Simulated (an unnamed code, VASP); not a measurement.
**Two plane-wave programs on BeAl6**

```
CELL_PARAMETERS angstrom
2.64147 -3.89409 0.00000
2.64147 3.89409 0.00000
0.00000 0.00000 4.84278
ATOMIC_POSITIONS crystal
Be 0.50000 0.50000 0.50000
Al 0.00323 0.67575 0.00000
Al 0.99677 0.32425 0.00000
Al 0.67575 0.00323 0.00000
Al 0.32425 0.99677 0.00000
Al 0.87506 0.12494 0.50000
Al 0.12494 0.87506 0.50000
```

Alike in both runs: task relaxation of cell and atoms; functional PBE; k mesh 4 × 4 × 4; occupations gaussian, width 0.1 eV; no spin polarisation.

```csv
,VASP,unnamed code
version,VASP 6.6.1,unnamed code
potentials or method,"VASP PAW PBE potentials, release 64 (Be, Al)","scalar-relativistic, plane waves, PAW"
plane-wave cutoff (eV),600,420
valence electrons in the cell,20,20
```

|  | VASP | unnamed code | unnamed code less VASP |
| --- | --- | --- | --- |
| gap on the k mesh at the Fermi level, each at its own relaxed structure (eV) | none | none | - |
| relaxed volume (Å³/atom) | 16.95 | 16.98 | +0.029 |
| relaxed length of the cell vector where the two differ most in proportion (Å) | 3.754 | 3.753 | -0.0006 |

A gap of «none» marks a metal or a gap that the smearing closes.

Noted on VASP's run: the volume moved by over 15 %.

Run times:

- unnamed code: 40 s of wall time on 1 thread of an Intel Xeon Platinum 8581C (Emerald Rapids), started by `dft run input.yaml --threads 1 --pin off --max-ram 2560MiB --backend cpu --events-out ev --progress --plain --runs-dir out`.

Each run was timed once on a shared host, so it is rough. The unnamed code's time covers its whole relaxation, of 24 steps. The unnamed code was a development build.
